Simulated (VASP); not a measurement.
Write the native input for VASP 6.6.1 that does the following.

* Task: single point
* Functional: HSE06
* Potentials or basis: VASP PAW PBE potentials, release 64 (Si, Bi_d)
* Cutoff: 400 eV
* k mesh: 1 × 1 × 1, shifted
* Occupations: fermi-dirac, width 0.01 eV
* Spin: collinear spin
* Fixed moment: 1 μB
* Dipole correction: no
* Grid for exact exchange (PRECFOCK): Fast
* Further INCAR settings: LREAL = Auto; ALGO = Normal; EDIFF = 1e-06; NBANDS = 92
* Share of exact exchange: 0.25
* Screening parameter: 0.2079 1/Å

System: Si30Bi (a cell with a defect).

```
CELL_PARAMETERS angstrom
-5.46973 5.46973 5.46973
5.46973 -5.46973 5.46973
5.46973 5.46973 -5.46973
ATOMIC_POSITIONS crystal
Si 0.99544 0.99642 0.24771
Si 0.99689 0.24921 0.99896
Si 0.99597 0.50040 0.75083
Si 0.99829 0.75074 0.50125
Si 0.24813 0.99958 0.00068
Si 0.24897 0.25022 0.75411
Si 0.24806 0.75157 0.25014
Si 0.49942 0.00438 0.75169
Si 0.49571 0.24586 0.49740
Si 0.50136 0.50038 0.24783
Si 0.49916 0.75056 0.00430
Si 0.74894 0.00121 0.50150
Si 0.74794 0.25005 0.25090
Si 0.74835 0.50039 0.99897
Si 0.75021 0.75490 0.75191
Si 0.99869 0.00115 0.50112
Si 0.99009 0.24010 0.24117
Si 0.99853 0.50039 0.00146
Si 0.99640 0.75026 0.75023
Si 0.24674 0.99944 0.24865
Si 0.24846 0.24938 0.00429
Si 0.24817 0.50040 0.76241
Si 0.25039 0.76069 0.50147
Si 0.49794 0.99963 0.00037
Si 0.49858 0.25335 0.75031
Si 0.49947 0.75140 0.25532
Si 0.74769 0.00135 0.74961
Si 0.74656 0.25054 0.50037
Si 0.74970 0.50039 0.25023
Si 0.74563 0.74745 0.99737
Bi 0.31756 0.50040 0.50344
```

The input as run:

POSCAR

```
Si30Bi
1.0
   -5.4697269700      5.4697269700      5.4697269700
    5.4697269700     -5.4697269700      5.4697269700
    5.4697269700      5.4697269700     -5.4697269700
Si Bi
30 1
Direct
   -0.0045590700     -0.0035817500      0.2477059400
   -0.0031144200      0.2492132400     -0.0010371400
   -0.0040316400      0.5004006400      0.7508312500
   -0.0017148400      0.7507372500      0.5012529000
    0.2481325800     -0.0004155200      0.0006848200
    0.2489747200      0.2502201200      0.7541105400
    0.2480620500      0.7515679600      0.2501425600
    0.4994246200      0.0043827200      0.7516918300
    0.4957087600      0.2458598700      0.4973991800
    0.5013617500      0.5003818100      0.2478333300
    0.4991575200      0.7505634700      0.0043039900
    0.7489427200      0.0012109900      0.5015008400
    0.7479401700      0.2500511400      0.2509027200
    0.7483473500      0.5003927900     -0.0010291800
    0.7502052400      0.7549013500      0.7519105700
   -0.0013140100      0.0011473400      0.5011187500
   -0.0099071800      0.2401048400      0.2411680500
   -0.0014724200      0.5003893000      0.0014579800
   -0.0035977400      0.7502578400      0.7502299800
    0.2467390600     -0.0005597000      0.2486504500
    0.2484552400      0.2493751000      0.0042883300
    0.2481714900      0.5003980500      0.7624070600
    0.2503910200      0.7606924300      0.5014676300
    0.4979371700     -0.0003671400      0.0003656100
    0.4985776200      0.2533492600      0.7503128700
    0.4994744700      0.7514030500      0.2553233900
    0.7476934500      0.0013454800      0.7496091100
    0.7465580600      0.2505425900      0.5003696300
    0.7497024000      0.5003933400      0.2502288600
    0.7456323800      0.7474474100     -0.0026315000
    0.3175647800      0.5003988000      0.5034380800
```

INCAR.step1

```
PREC = Accurate
ENCUT = 400
EDIFF = 1E-5
ISMEAR = -1
SIGMA = 0.01
LREAL = Auto
LASPH = T
NELM = 200
ALGO = Normal
ISIF = 2
LWAVE = T
ISPIN = 2
MAGMOM = 0.02 0.02 0 0.01 0.02 -0.01 0.02 0.02 0.22 -0.19 -0.01 0.02 0.01 -0.02 0.22 0.01 0.05 0 0.01 0.02 0 -0.04 0.05 0.01 0.01 0 0.02 0.01 -0.01 0.01 0.01
LORBIT = 11
NUPDOWN = 1.0
NBANDS = 92
GGA = PE
GGA_COMPAT = F
```

INCAR.step2

```
PREC = Accurate
ENCUT = 400
EDIFF = 1E-6
ISMEAR = -1
SIGMA = 0.01
LREAL = Auto
LASPH = T
NELM = 200
ALGO = Normal
ISIF = 2
LWAVE = F
LCHARG = T
ISPIN = 2
MAGMOM = 0.02 0.02 0 0.01 0.02 -0.01 0.02 0.02 0.22 -0.19 -0.01 0.02 0.01 -0.02 0.22 0.01 0.05 0 0.01 0.02 0 -0.04 0.05 0.01 0.01 0 0.02 0.01 -0.01 0.01 0.01
LORBIT = 11
NUPDOWN = 1.0
GGA = PE
LHFCALC = T
HFSCREEN = 0.2079
PRECFOCK = Fast
LELF = T
LVHAR = T
NBANDS = 92
ISTART = 1
GGA_COMPAT = F
```

KPOINTS

```
Automatic mesh
0
Gamma
  1 1 1
  0.25 0.25 0.25
```

Potentials or basis: VASP PAW PBE potentials, release 64 (Si, Bi_d).

Launch:

```console
$ cat potpaw_PBE.64/Si/POTCAR potpaw_PBE.64/Bi_d/POTCAR > POTCAR
$ cp INCAR.step1 INCAR
$ mpirun -np 1 vasp_std > vasp.out
$ cp INCAR.step2 INCAR
$ mpirun -np 1 vasp_std > vasp.out
```

It gave:

The pressure is -1.1 GPa, the largest force is 0.421 eV/Å and the net moment is 1.00 μB per cell. The site moments are Si +0.01, +0.02, -0.00, -0.01, +0.21, -0.19, -0.02, +0.04, +0.00, -0.04 (each value once); Bi +0.01 μB. The valence electrons inside the program's atomic spheres are Si 1.71, 1.68, 1.67, 1.70, 1.72 (each value once); Bi 12.92.

Caveat: the k points lie up to 0.81 Å⁻¹ apart, too coarse for converged energies, forces and pressures; the PAW data sets were made with another functional, which shifts forces and pressure a little; the total moment is fixed, so each spin has its own Fermi level and the state may be an excited one.

Wall time 34 min on 1 thread of Intel Xeon 8259CL, on a shared host, peak memory 0.93 GiB.
